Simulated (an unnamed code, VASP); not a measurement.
## BeTeS4: VASP beside the unnamed code

```
Be Te S
1.0
     5.29085    0.00000    0.00000
     0.00000    5.29085    0.00000
     0.00000    0.00000    5.07046
Be Te S
1 1 4
Direct
  0.00000 0.00000 0.00000
  0.50000 0.50000 0.00000
  0.00000 0.50000 0.79740
  0.50000 0.00000 0.79740
  0.00000 0.50000 0.20260
  0.50000 0.00000 0.20260
```

Alike in both runs: functional PBE; k mesh 2 × 2 × 3; occupations gaussian, width 0.15 eV; no spin polarisation.

The unnamed code relaxed the structure, and its values are those at the end. VASP's run is a single point on that final structure, the one shown.

```csv
,VASP,unnamed code
version,VASP 6.6.1,unnamed code
potentials or method,"VASP PAW PBE potentials, release 64 (Be, Te, S)","scalar-relativistic, plane waves, PAW"
plane-wave cutoff (eV),600,420
valence electrons in the cell,32,42
```

|  | VASP | unnamed code | unnamed code less VASP |
| --- | --- | --- | --- |
| gap on the k mesh at the Fermi level (eV) | none | none | - |
| pressure (GPa) | -0.3 | 0.0 | +0.26 |
| rms of the force components (eV/Å) | 0.048 | 0.016 | -0.0321 |

A gap of «none» marks a metal or a gap that the smearing closes. The functional is the same, so the differences come from potentials, cutoffs and numerics. VASP's potentials hold 32 valence electrons a cell and the unnamed code's 42, so a difference there can come from the potentials and not from the codes.

The k mesh is coarse, so the values compare programs but aren't converged. Neither program's run includes spin-orbit coupling.

Run times:

- unnamed code: 29 s of wall time on 1 thread of an AMD EPYC 7R43 (Zen 3), started by `dft run input.yaml --threads 1 --pin off --max-ram 2560MiB --backend cpu --events-out ev --progress --plain --runs-dir out`.

Each time is that of a single run on a shared host, so it is rough. The unnamed code's time covers its whole relaxation, of 13 steps. The unnamed code was a development build. These times show the scale of the cost.
